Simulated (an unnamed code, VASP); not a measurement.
**KNaHCl: VASP beside the unnamed code**

The input INCAR:

```
ALGO     = Normal         # electronic algorithm
EDIFF    = 1E-6           # SCF threshold, eV
EDIFFG   = -0.01          # ionic threshold
ENCUT    = 600            # plane-wave cutoff, eV
GGA      = PE             # functional
IBRION   = 2              # ionic algorithm
ISIF     = 3              # what is computed and relaxed
ISMEAR   = 0              # smearing method
LASPH    = T              # aspherical terms in the spheres
LCHARG   = F              # write CHGCAR
LREAL    = F              # projectors in reciprocal space
LWAVE    = F              # write WAVECAR
NELM     = 100            # most SCF steps
NSW      = 100            # ionic steps
PREC     = Accurate       # precision mode
SIGMA    = 0.02           # smearing width, eV
```

The input KPOINTS:

```
k-points
0
Gamma
  6 6 4
```

POSCAR

```
KNaHCl
1.0
    4.1448269568      0.0000000000      0.0000000000
    0.0000000000      4.7227390713      0.0000000000
    0.0000000000      0.0000000000      9.8335094639
K Na H Cl
2 2 2 2
Direct
    0.0000000000      0.5000000000      0.8300714679
    0.5000000000      0.0000000000      0.1699285321
    0.0000000000      0.5000000000      0.4377811264
    0.5000000000      0.0000000000      0.5622188736
    0.5000000000      0.5000000000      0.5532049015
    0.0000000000      0.0000000000      0.4467950985
    0.0000000000      0.5000000000      0.1543884883
    0.5000000000      0.0000000000      0.8456115117
```

Input for the unnamed code:

```yaml
crystal:
  lattice:
    - [4.1448269568, 0.0, 0.0]
    - [0.0, 4.7227390713, 0.0]
    - [0.0, 0.0, 9.8335094639]
  atoms:
    - { symbol: K, position: [0.0, 0.5, 0.8300714679] }
    - { symbol: K, position: [0.5, 0.0, 0.1699285321] }
    - { symbol: Na, position: [0.0, 0.5, 0.4377811264] }
    - { symbol: Na, position: [0.5, 0.0, 0.5622188736] }
    - { symbol: H, position: [0.5, 0.5, 0.5532049015] }
    - { symbol: H, position: [0.0, 0.0, 0.4467950985] }
    - { symbol: Cl, position: [0.0, 0.5, 0.1543884883] }
    - { symbol: Cl, position: [0.5, 0.0, 0.8456115117] }
basis:
  ecutwfc: 420
kpoints:
  mp_grid: { grid: [6, 6, 4] }
hamiltonian:
  xc: pbe
scf:
  occupations: { method: gaussian, width: 0.02 }
output:
  forces: true
  stress: true
  eigenvalues: true
relax:
  adjacent_minimum: "off"
  f_tol: 0.01
  max_steps: 80
  cell: { stress_tol: 0.05 }
```

Change from the starting cell: the structure that the rattled cell fell into.

Alike in both runs: task relaxation of cell and atoms; functional PBE; k mesh 6 × 6 × 4; occupations gaussian, width 0.02 eV; no spin polarisation.

|  | VASP | unnamed code |
| --- | --- | --- |
| version | VASP 6.6.1 | unnamed code |
| potentials or method | VASP PAW PBE potentials, release 64 (K_sv, Na_pv, H, Cl) | scalar-relativistic, plane waves, PAW |
| plane-wave cutoff (eV) | 600 | 420 |
| valence electrons in the cell | 48 | 52 |

```tsv
	VASP	unnamed code	unnamed code less VASP
gap on the k mesh at the Fermi level, each at its own relaxed structure (eV)	3.07	3.07	0.000
relaxed volume (Å³/atom)	24.16	24.11	-0.055
relaxed length of the cell vector where the two differ most in proportion (Å)	4.733	4.727	-0.0054
```

VASP's potentials hold 48 valence electrons a cell and the unnamed code's 52, so a difference there can come from the potentials and not from the codes.

Cost of the runs:

|  | VASP | unnamed code |
| --- | --- | --- |
| wall time | not given | 55 s |
| run on | 1 core | 1 thread |
| processor | virtual AMD Turin | Arm Neoverse V1 |
| launch command | `mpirun -np 1 vasp_std > vasp.out` | `dft run input.yaml --threads 1 --pin off --max-ram 2560MiB --backend cpu --events-out ev --progress --plain --runs-dir out` |

Each run was timed once on a shared host, so it is rough. The unnamed code's time covers its whole relaxation, of 3 steps. The unnamed code was a development build.
